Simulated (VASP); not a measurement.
# Cu in VASP: relaxation of the atoms with LDA

Aim: the relaxation of the atoms of Cu with LDA.

All numbers are computed with VASP 6.6.1; they aren't measurements. Logs are shortened: lines on timing, memory, paths and dates and some standing lists are left out, and cuts for length are marked.

## 1. The cell of the first run

The cell holds a slab with vacuum, 10 atoms: a = 3.519 Å, b = 3.519 Å, c = 24.037 Å, α = 90.00°, β = 90.00°, γ = 90.00°.

## 2. Relaxation of the atoms, LDA

INCAR

```
SYSTEM = Cu
PREC = Accurate
ENCUT = 520
EDIFF = 1E-7
ISMEAR = 0
SIGMA = 0.1
LREAL = .FALSE.
LASPH = .TRUE.
NELM = 120
ALGO = Normal
ISIF = 2
LWAVE = .FALSE.
LCHARG = .FALSE.
LDIPOL = .TRUE.
IDIPOL = 3
DIPOL = 0.5 0.5 0.500
GGA = CA
IBRION = 2
NSW = 90
EDIFFG = -0.03
GGA_COMPAT = .FALSE.
NELMIN = 4
NELMDL = -8
KPAR = 4
```

KPOINTS

```
Automatic mesh
0
G
  8 8 1
  0 0 0
```

POSCAR

```
Cu
1.0
    3.5186379850      0.0000000000      0.0000000000
    0.0000000000      3.5186379850      0.0000000000
    0.0000000000      0.0000000000     24.0372759700
Cu
10
Selective dynamics
Direct
    0.0000000000      0.5000000000      0.3536174403  F F F
    0.5000000000      0.0000000000      0.3536174403  F F F
    0.5000000000      0.5000000000      0.4268087201  F F F
    0.0000000000      0.0000000000      0.4268087201  F F F
    0.0000000000      0.5000000000      0.5000000000  T T T
    0.5000000000      0.0000000000      0.5000000000  T T T
    0.5000000000      0.5000000000      0.5731912799  T T T
    0.0000000000      0.0000000000      0.5731912799  T T T
    0.0000000000      0.5000000000      0.6463825597  T T T
    0.5000000000      0.0000000000      0.6463825597  T T T
```

Potentials or basis: VASP PAW LDA potentials, release 64 (Cu).

Command:

```bash
cat potpaw_LDA.64/Cu/POTCAR > POTCAR
mpirun -np 4 vasp_std > vasp.out
```

OUTCAR:

```text
SYSTEM = Cu
   PREC = Accurate
   ENCUT = 520
   EDIFF = 1E-7
   ISMEAR = 0
   LREAL = .FALSE.
   LASPH = .TRUE.
   NELM = 120
   ISIF = 2
   GGA = CA
   IBRION = 2
   NSW = 90
   EDIFFG = -0.03
   NELMIN = 4
   NELMDL = -8

 ion  position               nearest neighbor table
   1  0.000  0.500  0.354-   3 2.49   4 2.49   4 2.49   3 2.49   2 2.49   2 2.49   2 2.49   2 2.49

   2  0.500  0.000  0.354-   3 2.49   4 2.49   3 2.49   4 2.49   1 2.49   1 2.49   1 2.49   1 2.49

   3  0.500  0.500  0.427-   1 2.49   2 2.49   2 2.49   1 2.49   4 2.49   4 2.49   4 2.49   4 2.49
                             5 2.49   6 2.49   5 2.49   6 2.49
   4  0.000  0.000  0.427-   1 2.49   2 2.49   1 2.49   2 2.49   3 2.49   3 2.49   3 2.49   3 2.49
                             5 2.49   6 2.49   6 2.49   5 2.49
   5  0.000  0.500  0.500-   6 2.49   6 2.49   6 2.49   6 2.49   8 2.49   4 2.49   4 2.49   8 2.49
                             3 2.49   3 2.49   7 2.49   7 2.49
   6  0.500  0.000  0.500-   5 2.49   5 2.49   5 2.49   5 2.49   8 2.49   3 2.49   4 2.49   7 2.49
                             4 2.49   3 2.49   8 2.49   7 2.49
   7  0.500  0.500  0.573-   9 2.49  10 2.49  10 2.49   9 2.49   8 2.49   8 2.49   8 2.49   8 2.49
                             5 2.49   6 2.49   6 2.49   5 2.49
   8  0.000  0.000  0.573-   9 2.49  10 2.49   9 2.49  10 2.49   7 2.49   7 2.49   7 2.49   7 2.49
                             6 2.49   5 2.49   6 2.49   5 2.49
   9  0.000  0.500  0.646-   7 2.49   8 2.49   8 2.49   7 2.49  10 2.49  10 2.49  10 2.49  10 2.49
[... 9 lines left out ...]
 A1 = (   3.5186379850,   0.0000000000,   0.0000000000)
 A2 = (   0.0000000000,   3.5186379850,   0.0000000000)
 A3 = (   0.0000000000,   0.0000000000,  24.0372759700)

Analysis of symmetry for initial positions (statically):
=====================================================================
 Subroutine PRICEL returns following result:

  LATTYP: Found a simple tetragonal cell.
 ALAT       =     2.4880527797
 C/A-ratio  =     9.6610796064
[... 12 lines left out ...]
 Subroutine GETGRP returns: Found 16 space group operations
 (whereof 16 operations were pure point group operations)
 out of a pool of 16 trial point group operations.

The static configuration has the point symmetry D_4h.

Analysis of symmetry for dynamics (positions and initial velocities):
=====================================================================
 Subroutine PRICEL returns following result:

  LATTYP: Found a simple tetragonal cell.
 ALAT       =     2.4880527797
 C/A-ratio  =     9.6610796064
[... 12 lines left out ...]
 Subroutine GETGRP returns: Found 16 space group operations
 (whereof 16 operations were pure point group operations)
 out of a pool of 16 trial point group operations.

The dynamic configuration has the point symmetry D_4h.

Analysis of constrained symmetry for selective dynamics:
=====================================================================
 Subroutine PRICEL returns following result:

  LATTYP: Found a simple tetragonal cell.
 ALAT       =     2.4880527797
 C/A-ratio  =     9.6610796064
[... 12 lines left out ...]
 Subroutine GETGRP returns: Found  8 space group operations
 (whereof  8 operations were pure point group operations)
 out of a pool of 16 trial point group operations.

The constrained configuration has the point symmetry C_4v.

 Subroutine INISYM returns: Found  8 space group operations
 (whereof  8 operations are pure point group operations),
 and found     2 'primitive' translations

----------------------------------------------------------------------------------------

                                     Primitive cell

  volume of cell :     148.8005

  direct lattice vectors                    reciprocal lattice vectors
     1.759318992 -1.759318992  0.000000000     0.284200877 -0.284200877  0.000000000
     1.759318992  1.759318992  0.000000000     0.284200877  0.284200877  0.000000000
     0.000000000  0.000000000 24.037275970     0.000000000  0.000000000  0.041602052

[... 69 lines left out ...]
 SYSTEM =  Cu
   PREC   = accura    normal or accurate (medium, high low for compatibility)
   ISTART =      0    job   : 0-new  1-cont  2-samecut
   ICHARG =      2    charge: 1-file 2-atom 10-const
   ISPIN  =      1    spin polarized calculation?
   LNONCOLLINEAR =      F non collinear calculations
   LSORBIT =      F    spin-orbit coupling
   LASPH  =      T    aspherical Exc in radial PAW
   ENCUT  =  520.0 eV  38.22 Ry    6.18 a.u.   6.54  6.54 44.69*2*pi/ulx,y,z
   NELM   =    120;   NELMIN=  4; NELMDL= -8     # of ELM steps
   EDIFF  = 0.1E-06   stopping-criterion for ELM
   LREAL  =      F    real-space projection
   EDIFFG = -.3E-01   stopping-criterion for IOM
   NSW    =     90    number of steps for IOM
   IBRION =      2    ionic relax: 0-MD 1-quasi-New 2-CG
   NFREE  =      1    steps in history (QN), initial steepest desc. (CG)
   ISIF   =      2    stress and relaxation
   ISYM   =      2    0-nonsym 1-usesym 2-fastsym
   POTIM  = 0.5000    time-step for ionic-motion
   TEBEG  =    0.0;   TEEND  =   0.0 temperature during run
   PSTRESS=    0.0 pullay stress
   NELECT =     110.0000    total number of electrons
   NUPDOWN=      -1.0000    fix difference up-down
   EMIN   =  10.00;   EMAX   =-10.00  energy-range for DOS
   EFERMI =   0.00;   METHOD = LEGACY
   ISMEAR =     0;   SIGMA  =   0.10  broadening in eV -4-tet -1-fermi 0-gaus
   EFERMI_NEDOS =   21; number of points for ismear=-14 and -15
   IALGO  =     38    algorithm
   IMIX   =      4    mixing-type and parameters
     AMIX     =   0.40;   BMIX     =  1.00
     AMIX_MAG =   1.60;   BMIX_MAG =  1.00
  volume/ion in A,a.u.               =      29.76       200.83
  Fermi-wavevector in a.u.,A,eV,Ry     =   1.174882  2.220205 18.780771  1.380348
  Thomas-Fermi vector in A             =   2.311272
   LORBIT       =      0    0 simple, 1 ext, 2 COOP (PROOUT), +10 PAW based schemes
   GGA     = CA    functional components
   LHFCALC =     F    Hartree Fock is set to
   AEXX    =    0.0000 exact exchange contribution
   IVDW    =     0    specifies the selected vdW correction
   LEPSILON=     F    determine dielectric tensor
   LRPA    =     F    only Hartree local field effects (RPA)
 conjugate gradient relaxation of ions
 non-spin polarized calculation
 Gauss-broadening in eV      SIGMA  =   0.10
  energy-cutoff  :      520.00
  volume of cell :      297.60
 maximum number of plane-waves:      8113
 NGX is ok and might be reduce to    28

--------------------------------------- Ionic step        1  -------------------------------------------

 number of electron     110.0000028 magnetization

 Free energy of the ion-electron system (eV)
  ---------------------------------------------------
  ext. energy  EPLUGINS =         0.00000000
  ---------------------------------------------------
  free energy    TOTEN  =       -44.05340041 eV

  energy without entropy =      -44.03851378  energy(sigma->0) =      -44.04595710

------------------------ aborting loop because EDIFF is reached ----------------------------------------

  FORCE on cell =-STRESS in cart. coord.  units (eV):
  Direction    XX          YY          ZZ          XY          YZ          ZX
  --------------------------------------------------------------------------------------
  -------------------------------------------------------------------------------------
  Total       -3.4296218     -3.4296218     -1.9809765      0.0000000      0.0000000      0.0000000
  in kB      -18.4638556    -18.4638556    -10.6648679      0.0000000      0.0000000      0.0000000
  external PRESSURE =     -15.8641930 kB  Pullay stress =       0.0000000 kB
[... 69 lines left out ...]
  FREE ENERGIE OF THE ION-ELECTRON SYSTEM (eV)
  ---------------------------------------------------
  free  energy   TOTEN  =       -44.0647215222 eV

  energy  without entropy=      -44.0504457935  energy(sigma->0) =      -44.05758366

 dipolmoment           0.000000      0.000000      0.000961 electrons x Angstroem

--------------------------------------- Ionic step        3  -------------------------------------------

 number of electron     110.0000030 magnetization

------------------------ aborting loop because EDIFF is reached ----------------------------------------
[... 41 lines left out ...]
 number of electron     110.0000030 magnetization

------------------------ aborting loop because EDIFF is reached ----------------------------------------

 vacuum level on the upper side and lower side of the slab       (xc-potential included)        -0.017         0.001

  FORCE on cell =-STRESS in cart. coord.  units (eV):
  Direction    XX          YY          ZZ          XY          YZ          ZX
  --------------------------------------------------------------------------------------
  -------------------------------------------------------------------------------------
  Total       -3.0537301     -3.0537301     -1.4645471      0.0000000      0.0000000      0.0000000
  in kB      -16.4401894    -16.4401894     -7.8845972      0.0000000      0.0000000      0.0000000
  external PRESSURE =     -13.5883253 kB  Pullay stress =       0.0000000 kB
[... 31 lines left out ...]
--------------------------------------- Ionic step        5  -------------------------------------------

 number of electron     110.0000028 magnetization

 dipolmoment           0.000000      0.000000     -0.001119 electrons x Angstroem

 Free energy of the ion-electron system (eV)
  ---------------------------------------------------
  ext. energy  EPLUGINS =         0.00000000
  ---------------------------------------------------
  free energy    TOTEN  =       -44.06948482 eV

  energy without entropy =      -44.05599022  energy(sigma->0) =      -44.06273752

 E-fermi :   0.0240     XC(G=0):  -5.8007

 val. band max:        0.0034118313   @ k =   0.3750   0.3750   0.0000
 cond. band min:       0.0361551553   @ k =   0.5000   0.5000   0.0000
 fundamental gap:      0.0327433240
 Fermi energy:         0.0240045235

 k-point     1 :       0.0000    0.0000    0.0000
  band No.  band energies     occupation
      1      -9.4630      2.00000
      2      -8.2566      2.00000
      3      -6.5025      2.00000
      4      -5.2573      2.00000
      5      -5.1802      2.00000
      6      -5.1685      2.00000
[... 1024 lines left out ...]
     65       5.3937      0.00000
     66       5.3937      0.00000

------------------------ aborting loop because EDIFF is reached ----------------------------------------

 vacuum level on the upper side and lower side of the slab       (xc-potential included)        -0.018        -0.002

  FORCE on cell =-STRESS in cart. coord.  units (eV):
  Direction    XX          YY          ZZ          XY          YZ          ZX
  --------------------------------------------------------------------------------------
  -------------------------------------------------------------------------------------
  Total       -3.0001346     -3.0001346     -1.3860647      0.0000000      0.0000000      0.0000000
  in kB      -16.1516504    -16.1516504     -7.4620760      0.0000000      0.0000000      0.0000000
  external PRESSURE =     -13.2551256 kB  Pullay stress =       0.0000000 kB
[... 25 lines left out ...]
  FREE ENERGIE OF THE ION-ELECTRON SYSTEM (eV)
  ---------------------------------------------------
  free  energy   TOTEN  =       -44.0694848237 eV

  energy  without entropy=      -44.0559902200  energy(sigma->0) =      -44.06273752

 reached required accuracy - stopping structural energy minimisation

 vacuum level on the upper side and lower side of the slab         4.845         4.862
```

Wall time 14 min (4 MPI ranks of Oxide Virtual Turin-like, shared host); peak memory 0.4 GiB.

What came out:

```yaml
Free_energy: -44.0695 eV
Energy_gained_by_relaxing: 1.6 meV/atom
Ionic_steps: 5
Band_gap_on_the_k_mesh: zero (bands 55 and 56 overlap by 1.13 eV)
```

The path:
| step | energy change (eV) | largest force on free atoms (eV/Å) | pressure (GPa) |
| --- | --- | --- | --- |
| 1 | 0.0000 | 0.2849 | -1.59 |
| 2 | -0.0113 | 0.1586 | -1.49 |
| 3 | -0.0144 | 0.0977 | -1.39 |
| 4 | -0.0156 | 0.0425 | -1.36 |
| 5 | -0.0161 | 0.0174 | -1.33 |

Final structure:
```
Cu
1.0
     3.51864    0.00000    0.00000
     0.00000    3.51864    0.00000
     0.00000    0.00000   24.03728
Cu
10
Cartesian
  0.0000 1.7593 8.5000
  1.7593 0.0000 8.5000
  1.7593 1.7593 10.2593
  0.0000 0.0000 10.2593
  0.0000 1.7593 12.0297
  1.7593 0.0000 12.0297
  1.7593 1.7593 13.8007
  0.0000 0.0000 13.8007
  0.0000 1.7593 15.5043
  1.7593 0.0000 15.5043
```

The gap in the log of VASP goes by the Fermi energy; the results here count the filled bands.